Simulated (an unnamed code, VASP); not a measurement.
## Pb: VASP and the unnamed code over several settings

```
Pb
1.0
     0.00000    2.52356    2.52356
     2.52356    0.00000    2.52356
     2.52356    2.52356    0.00000
Pb
1
Direct
  0.00000 0.00000 0.00000
```

Single points on this cell with VASP 6.6.1 and the unnamed code. Each row is one pair of runs. Alike in all rows: smearing: fermi-dirac, width 0.05 eV; the unnamed code's potentials, cutoff: unnamed-code PAW, 420 eV.

```csv
level,spin,k mesh,"VASP's potentials, cutoff","pressure (GPa), VASP","pressure (GPa), the unnamed code"
LDA,"non-collinear, zero start, SOC",9 × 9 × 9,"VASP PAW LDA potentials, release 64 (Pb_d), 520 eV",-4.2,-4.3
PBEsol-based screened hybrid,off,5 × 5 × 5,"VASP PAW PBE potentials, release 64 (Pb_d), 520 eV",?,-3.7
BHLYP,off,5 × 5 × 5,"VASP PAW PBE potentials, release 64 (Pb_d), 520 eV",-0.6,-0.4
```

**Question.** Fill in what VASP gave in row 2.

**Answer.** Pressure (GPa): -3.8.

The k mesh is coarse in some rows, so the values compare programs but aren't converged.

The hosts were shared, and the unnamed code was a development build.
